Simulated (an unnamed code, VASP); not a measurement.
# Sn in VASP and in the unnamed code

INCAR

```
SYSTEM = Sn
ALGO     = Normal         ! electronic algorithm
EDIFF    = 1E-8           ! SCF threshold, eV
ENCUT    = 400            ! plane-wave cutoff, eV
GGA      = PE             ! functional
GGA_COMPAT= .False.      
ISIF     = 2              ! what is computed and relaxed
ISMEAR   = -1             ! smearing method
LASPH    = .True.         ! aspherical terms in the spheres
LCHARG   = .False.        ! write CHGCAR
LEFG     = .True.       
LREAL    = .False.        ! projectors in reciprocal space
LWAVE    = .False.        ! write WAVECAR
NBANDS   = 21             ! bands
NELM     = 120            ! most SCF steps
PREC     = Accurate       ! precision mode
SIGMA    = 0.05           ! smearing width, eV
```

Contents of KPOINTS:

```
k-points
0
Gamma
  15 15 15
  0 0 0
```

POSCAR

```
Sn
1.0
   -2.8866915000      2.8866915000      1.5906500000
    2.8866915000     -2.8866915000      1.5906500000
    2.8866915000      2.8866915000     -1.5906500000
Sn
2
Direct
    0.0000000000      0.0000000000      0.0000000000
    0.7500000000      0.2500000000      0.5000000000
```

Input for the unnamed code:

```yaml
crystal:
  lattice:
    - [-2.8866915, 2.8866915, 1.59065]
    - [2.8866915, -2.8866915, 1.59065]
    - [2.8866915, 2.8866915, -1.59065]
  atoms:
    - { symbol: Sn, position: [0.0, 0.0, 0.0] }
    - { symbol: Sn, position: [0.75, 0.25, 0.5] }
kpoints:
  mp_grid: { grid: [15, 15, 15] }
scf:
  occupations: { method: fermi_dirac, width: 0.05 }
hamiltonian:
  xc: pbe
  pseudopotentials: { kind: all_electron, datasets: crystal }
output:
  forces: true
  stress: true
  eigenvalues: true
  efg: { contact_densities: true }
```

Change from the starting cell: equal xx and yy strain of -1 %, crystal datasets.

Alike in both runs: task electric field gradients; functional PBE; k mesh 15 × 15 × 15; occupations fermi-dirac, width 0.05 eV; no spin polarisation.

|  | VASP | unnamed code |
| --- | --- | --- |
| version | VASP 6.6.1 | unnamed code |
| potentials or method | VASP PAW PBE potentials, release 64 (Sn_d), cutoff 400 eV | all-electron PAW with datasets made for the crystal, scalar-relativistic |

|  | VASP | unnamed code | unnamed code less VASP |
| --- | --- | --- | --- |
| pressure (GPa) | 3.9 | 3.9 | +0.07 |
| traceless stress, the component that is largest in VASP (GPa) | -1.08 | -1.08 | -0.003 |
| size of Vzz on the site where it differs most (V/Å²) | 49.2 | 50.8 | +1.54 |

The unnamed code ran all-electron here, and VASP with PAW potentials.

Cost of the runs:

- unnamed code: 35 s of wall time on 1 thread of an Arm Neoverse V1, started by `dft run input.yaml --threads 1 --pin off --max-ram 3072MiB --backend cpu --events-out ev --progress --plain --runs-dir out`.

Each run was timed once on a host shared with other jobs, which can slow it. A time includes anything else that the run computed. The unnamed code was a development build.
